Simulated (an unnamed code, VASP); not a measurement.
**CaPd: VASP beside the unnamed code**

File INCAR:

```
PREC = Accurate
ENCUT = 520
EDIFF = 1E-7
ISMEAR = 0
SIGMA = 0.1
LREAL = F
LASPH = T
NELM = 60
ALGO = Normal
ISIF = 2
LWAVE = F
LCHARG = T
LELF = T
LVHAR = T
NBANDS = 17
```

File KPOINTS:

```
Automatic mesh
0
Gamma
  6 6 6
```

File POSCAR:

```
CaPd
1.0
    3.5266000000     -0.0736600000     -0.0607900000
   -0.0736600000      3.5329100000      0.0003500000
   -0.0607900000      0.0003500000      3.4657800000
Ca Pd
1 1
Direct
    0.0159602974      0.9842946558      0.0335196275
    0.5180900000      0.5085300000      0.4908600000
```

Input for the unnamed code:

```yaml
crystal:
  lattice:
    - [3.5266, -0.07366, -0.06079]
    - [-0.07366, 3.53291, 0.00035]
    - [-0.06079, 0.00035, 3.46578]
  atoms:
    - { symbol: Ca, position: [0.015960297426699455, 0.9842946558046511, 0.03351962754445967] }
    - { symbol: Pd, position: [0.51809, 0.50853, 0.49086] }
basis:
  ecutwfc: 540.0
  xc_grid: 2
kpoints:
  mp_grid:
    grid: [6, 6, 6]
hamiltonian:
  xc: lda
scf:
  convergence:
    dr2_threshold: 1.0e-09
  occupations:
    method: gaussian
    width: 0.1
output:
  forces: true
  stress: true
```

Alike in both runs: task single point; functional LDA; k mesh 6 × 6 × 6; occupations gaussian, width 0.1 eV; no spin polarisation.

```csv
,VASP,unnamed code
version,VASP 6.6.1,unnamed code
potentials or method,"VASP PAW LDA potentials, release 64 (Ca_sv, Pd), cutoff 520 eV","plane waves, PAW"
valence electrons in the cell,20,28
```

```csv
,VASP,unnamed code,unnamed code less VASP
pressure (GPa),-3.8,-4.1,-0.27
"traceless stress, the component that is largest in VASP (GPa)",1.04,1.01,-0.024
rms of the force components (eV/Å),0.211,0.206,-0.0056
```

LDA's correlation is that of Perdew and Zunger in VASP and of Perdew and Wang (1992) in the unnamed code. Atom by atom the forces differ by 0.006 eV/Å (rms over components). VASP's potentials hold 20 valence electrons a cell and the unnamed code's 28, so a difference there can come from the potentials and not from the codes. The unnamed code's warnings: stress scf threshold loose.
